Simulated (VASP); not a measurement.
# LuH2 (Fm-3m) in VASP: single point with LDA

Aim: the single point of LuH2 with LDA.

Everything below comes from runs of VASP 6.6.1. Logs are shortened: lines on timing, memory, paths and dates and some standing lists are left out, and cuts for length are marked.

## (1) The cell of the first run

The structure is cubic, space group Fm-3m (No. 225). Conventional cell: a = 4.965 Å, b = 4.965 Å, c = 4.965 Å, α = 90.00°, β = 90.00°, γ = 90.00°. Lu (site symmetry m-3m) has 8 H at 2.15 Å within 2.8 Å. Within 2.8 Å of H (site symmetry -43m) lie 4 Lu at 2.15 Å and 6 H at 2.48 Å.

## (2) Single point, LDA

File INCAR:

```
SYSTEM = LuH2
  PREC = Accurate
  ENCUT = 600
  EDIFF = 1E-6
  ISMEAR = -1
  SIGMA = 0.02
  LREAL = .FALSE.
  LASPH = .TRUE.
  NELM = 120
  ALGO = Normal
  ISIF = 2
  LWAVE = .FALSE.
  LCHARG = .FALSE.
  GGA = CA
  NBANDS = 20
  GGA_COMPAT = .FALSE.
```

File KPOINTS:

```
regular mesh
0
G
  12 12 12
  0 0 0
```

File POSCAR:

```
LuH2
1.0
    0.0000000000      2.4824890740      2.4824890740
    2.4824890740      0.0000000000      2.4824890740
    2.4824890740      2.4824890740      0.0000000000
Lu H
1 2
Direct
    0.0000000000      0.0000000000      0.0000000000
    0.2500000000      0.2500000000      0.2500000000
    0.7500000000      0.7500000000      0.7500000000
```

Potentials or basis: VASP PAW PBE potentials, release 64 (Lu, H).

On the command line:

```bash
$ cat potpaw_PBE.64/Lu/POTCAR potpaw_PBE.64/H/POTCAR > POTCAR
$ mpirun -np 1 vasp_std > vasp.out
```

OUTCAR:

```text
SYSTEM = LuH2
   PREC = Accurate
   ENCUT = 600
   EDIFF = 1E-6
   ISMEAR = -1
   LREAL = .FALSE.
   LASPH = .TRUE.
   NELM = 120
   ISIF = 2
   GGA = CA

 ion  position               nearest neighbor table
   1  0.000  0.000  0.000-   3 2.15   3 2.15   3 2.15   2 2.15   3 2.15   2 2.15   2 2.15   2 2.15

   2  0.250  0.250  0.250-   1 2.15   1 2.15   1 2.15   1 2.15
   3  0.750  0.750  0.750-   1 2.15   1 2.15   1 2.15   1 2.15

  LATTYP: Found a face centered cubic cell.
 ALAT       =     4.9649781480

  Lattice vectors:

 A1 = (   0.0000000000,   2.4824890740,   2.4824890740)
 A2 = (   2.4824890740,   0.0000000000,   2.4824890740)
 A3 = (   2.4824890740,   2.4824890740,   0.0000000000)

Analysis of symmetry for initial positions (statically):
=====================================================================
 Subroutine PRICEL returns:
 Original cell was already a primitive cell.

 Routine SETGRP: Setting up the symmetry group for a
 face centered cubic supercell.

 Subroutine GETGRP returns: Found 48 space group operations
 (whereof 48 operations were pure point group operations)
 out of a pool of 48 trial point group operations.

The static configuration has the point symmetry O_h .

Analysis of symmetry for dynamics (positions and initial velocities):
=====================================================================
 Subroutine PRICEL returns:
 Original cell was already a primitive cell.

 Routine SETGRP: Setting up the symmetry group for a
 face centered cubic supercell.

 Subroutine GETGRP returns: Found 48 space group operations
 (whereof 48 operations were pure point group operations)
 out of a pool of 48 trial point group operations.

The dynamic configuration has the point symmetry O_h .

 Subroutine INISYM returns: Found 48 space group operations
 (whereof 48 operations are pure point group operations),
 and found     1 'primitive' translations

----------------------------------------------------------------------------------------

                                     Primitive cell

  volume of cell :      30.5979

  direct lattice vectors                    reciprocal lattice vectors
     0.000000000  2.482489074  2.482489074    -0.201410756  0.201410756  0.201410756
     2.482489074  0.000000000  2.482489074     0.201410756 -0.201410756  0.201410756
     2.482489074  2.482489074  0.000000000     0.201410756  0.201410756 -0.201410756

  length of vectors
[... 76 lines left out ...]
   ISTART =      0    job   : 0-new  1-cont  2-samecut
   ICHARG =      2    charge: 1-file 2-atom 10-const
   ISPIN  =      1    spin polarized calculation?
   LNONCOLLINEAR =      F non collinear calculations
   LSORBIT =      F    spin-orbit coupling
   LASPH  =      T    aspherical Exc in radial PAW
   ENCUT  =  600.0 eV  44.10 Ry    6.64 a.u.   7.01  7.01  7.01*2*pi/ulx,y,z
   NELM   =    120;   NELMIN=  2; NELMDL= -5     # of ELM steps
   EDIFF  = 0.1E-05   stopping-criterion for ELM
   LREAL  =      F    real-space projection
   EDIFFG = 0.1E-04   stopping-criterion for IOM
   NSW    =      0    number of steps for IOM
   IBRION =     -1    ionic relax: 0-MD 1-quasi-New 2-CG
   NFREE  =      0    steps in history (QN), initial steepest desc. (CG)
   ISIF   =      2    stress and relaxation
   ISYM   =      2    0-nonsym 1-usesym 2-fastsym
   POTIM  = 0.5000    time-step for ionic-motion
   TEBEG  =    0.0;   TEEND  =   0.0 temperature during run
   PSTRESS=    0.0 pullay stress
   NELECT =      27.0000    total number of electrons
   NUPDOWN=      -1.0000    fix difference up-down
   EMIN   =  10.00;   EMAX   =-10.00  energy-range for DOS
   EFERMI =   0.00;   METHOD = LEGACY
   ISMEAR =    -1;   SIGMA  =   0.02  broadening in eV -4-tet -1-fermi 0-gaus
   EFERMI_NEDOS =   21; number of points for ismear=-14 and -15
   IALGO  =     38    algorithm
   IMIX   =      4    mixing-type and parameters
     AMIX     =   0.40;   BMIX     =  1.00
     AMIX_MAG =   1.60;   BMIX_MAG =  1.00
  volume/ion in A,a.u.               =      10.20        68.83
  Fermi-wavevector in a.u.,A,eV,Ry     =   1.570238  2.967319 33.547158  2.465647
  Thomas-Fermi vector in A             =   2.672001
   LORBIT       =      0    0 simple, 1 ext, 2 COOP (PROOUT), +10 PAW based schemes
   GGA     = CA    functional components
   LHFCALC =     F    Hartree Fock is set to
   AEXX    =    0.0000 exact exchange contribution
   IVDW    =     0    specifies the selected vdW correction
   LEPSILON=     F    determine dielectric tensor
   LRPA    =     F    only Hartree local field effects (RPA)
 non-spin polarized calculation
  energy-cutoff  :      600.00
  volume of cell :       30.60
 maximum number of plane-waves:      1036
   NGX = 13   NGY = 13   NGZ = 13

 number of electron      26.9999997 magnetization

 Free energy of the ion-electron system (eV)
  ---------------------------------------------------
  ext. energy  EPLUGINS =         0.00000000
  ---------------------------------------------------
  free energy    TOTEN  =       -14.06564787 eV

  energy without entropy =      -14.06467905  energy(sigma->0) =      -14.06516346

 E-fermi :   2.4069     XC(G=0): -11.5893

 val. band max:        2.3977571914   @ k =   0.5000   0.2500   0.0833
 cond. band min:       2.6741984778   @ k =  -0.2500   0.2500   0.0833
 fundamental gap:      0.2764412864
 Fermi energy:         2.4068825957

 k-point     1 :       0.0000    0.0000    0.0000
  band No.  band energies     occupation
      1     -53.2195      2.00000
      2     -23.9128      2.00000
      3     -23.9128      2.00000
      4     -23.9128      2.00000
      5      -6.8572      2.00000
      6      -2.6920      2.00000
[... 541 lines left out ...]
     19      10.0867      0.00000
     20      12.6460      0.00000

 [... further k-points ...]
[... 5 lines left out ...]
  --------------------------------------------------------------------------------------
  -------------------------------------------------------------------------------------
  Total       -0.4854254     -0.4854254     -0.4854254     -0.0000000     -0.0000000      0.0000000
  in kB      -25.4179832    -25.4179832    -25.4179832     -0.0000000     -0.0000000      0.0000000
  external PRESSURE =     -25.4179832 kB  Pullay stress =       0.0000000 kB

 VOLUME and BASIS-vectors are now :
 -----------------------------------------------------------------------------
  energy-cutoff  :      600.00
  volume of cell :       30.60
      direct lattice vectors                 reciprocal lattice vectors
     0.000000000  2.482489074  2.482489074    -0.201410756  0.201410756  0.201410756
     2.482489074  0.000000000  2.482489074     0.201410756 -0.201410756  0.201410756
     2.482489074  2.482489074  0.000000000     0.201410756  0.201410756 -0.201410756

 POSITION                                       TOTAL-FORCE (eV/Angst)
 -----------------------------------------------------------------------------------
      0.00000      0.00000      0.00000        -0.000000      0.000000      0.000000
      1.24124      1.24124      1.24124        -0.000000     -0.000000     -0.000000
      3.72373      3.72373      3.72373         0.000000      0.000000      0.000000
 -----------------------------------------------------------------------------------
    total drift:                               -0.000000     -0.000000     -0.000000

  FREE ENERGIE OF THE ION-ELECTRON SYSTEM (eV)
  ---------------------------------------------------
  free  energy   TOTEN  =       -14.0656478714 eV

  energy  without entropy=      -14.0646790505  energy(sigma->0) =      -14.06516346
```

OSZICAR:

```text
N       E                     dE             d eps       ncg     rms          rms(c)
DAV:   1     0.109990878987E+03    0.10999E+03   -0.11723E+04  3672   0.480E+03
DAV:   2    -0.574721853405E+01   -0.11574E+03   -0.11185E+03  3128   0.452E+02
DAV:   3    -0.145603318894E+02   -0.88131E+01   -0.87289E+01  3228   0.865E+01
DAV:   4    -0.148616707718E+02   -0.30134E+00   -0.29997E+00  4020   0.140E+01
DAV:   5    -0.148668969951E+02   -0.52262E-02   -0.52249E-02  3420   0.184E+00    0.714E+00
DAV:   6    -0.142183215208E+02    0.64858E+00   -0.11728E+00  4604   0.273E+01    0.344E+00
DAV:   7    -0.140682974651E+02    0.15002E+00   -0.29931E-01  4332   0.627E+00    0.822E-01
DAV:   8    -0.140653789745E+02    0.29185E-02   -0.49314E-02  4436   0.150E+00    0.226E-01
DAV:   9    -0.140655947973E+02   -0.21582E-03   -0.15133E-03  4504   0.697E-01    0.861E-02
DAV:  10    -0.140656477270E+02   -0.52930E-04   -0.24993E-04  4640   0.206E-01    0.282E-02
DAV:  11    -0.140656486438E+02   -0.91674E-06   -0.21989E-05  4004   0.445E-02    0.968E-03
DAV:  12    -0.140656478714E+02    0.77238E-06   -0.24812E-06  3672   0.558E-02
   1 F= -.14065648E+02 E0= -.14065163E+02  d E =-.968821E-03
```

Wall time 59 s (1 thread of Intel Xeon 8481C, shared host); peak memory 0.2 GiB.

What came out:

* Free energy: -14.0656 eV
* Pressure: -2.5 GPa
* Band gap on the k mesh: zero (an odd number of electrons rules out a gap without spin polarisation)

Levels at points of the mesh, in eV from the Fermi level:
| k point | band 10 | band 11 | band 12 | band 13 | band 14 | band 15 | band 16 | band 17 |
| --- | --- | --- | --- | --- | --- | --- | --- | --- |
| (0.00, 0.00, 0.00) | -4.69 | -4.69 | -4.69 | -0.14 | 1.45 | 1.45 | 1.45 | 4.37 |
| (0.50, 0.00, 0.00) | -4.71 | -4.71 | -4.69 | -3.59 | 1.52 | 1.52 | 5.27 | 5.97 |
| (0.50, 0.50, 0.00) | -4.73 | -4.72 | -4.72 | -3.65 | -2.30 | 6.18 | 6.28 | 6.28 |

Caveat: the PAW data sets were made with another functional, which shifts forces and pressure a little; spin-orbit coupling is left out, which moves the levels of the heavy elements; an odd number of electrons without spin polarisation forces a metal; a magnetic or distorted state may lie lower.

The gap in the log of VASP goes by the Fermi energy; the results here count the filled bands.